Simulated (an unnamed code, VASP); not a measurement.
# RbTaTl2: VASP beside the unnamed code

```
Rb Ta Tl
1.0
     3.30938    0.00000    0.00000
    -1.65469    2.86601    0.00000
     0.00000    0.00000   22.50420
Rb Ta Tl
2 2 4
Direct
  0.00000 0.00000 0.50000
  0.00000 0.00000 0.00000
  0.33333 0.66667 0.75000
  0.66667 0.33333 0.25000
  0.33333 0.66667 0.36012
  0.66667 0.33333 0.86012
  0.66667 0.33333 0.63988
  0.33333 0.66667 0.13988
```

Alike in both runs: functional PBE; k mesh 12 × 12 × 2; occupations gaussian, width 0.1 eV; no spin polarisation.

The unnamed code relaxed the structure, and its values are those at the end. VASP's run is a single point on that final structure, the one shown.

|  | VASP | unnamed code |
| --- | --- | --- |
| version | VASP 6.6.1 | unnamed code |
| potentials or method | VASP PAW PBE potentials, release 64 (Rb_sv, Ta_pv, Tl_d) | scalar-relativistic, plane waves, PAW |
| plane-wave cutoff (eV) | 520 | 420 |
| valence electrons in the cell | 92 | 96 |

```csv
,VASP,unnamed code,unnamed code less VASP
gap on the k mesh at the Fermi level (eV),none,none,-
pressure (GPa),0.0,0.0,-0.01
```

A gap of «none» marks a metal or a gap that the smearing closes. VASP's potentials hold 92 valence electrons a cell and the unnamed code's 96, so a difference there can come from the potentials and not from the codes.

Neither program's run includes spin-orbit coupling.

How long it took:

|  | VASP | unnamed code |
| --- | --- | --- |
| wall time | not given | 66 s |
| run on | 1 core | 1 thread |
| processor | AMD EPYC 9R45 (Zen 5) | Arm Neoverse V2 |
| launch command | `mpirun -np 1 vasp_std > vasp.out` | `dft run input.yaml --threads 1 --pin off --max-ram 2560MiB --backend cpu --events-out ev --progress --plain --runs-dir out` |

Each run was timed once on a host shared with other jobs, which can slow it. The unnamed code's time covers its whole relaxation, of 3 steps. The unnamed code was a development build. These times show the scale of the cost.
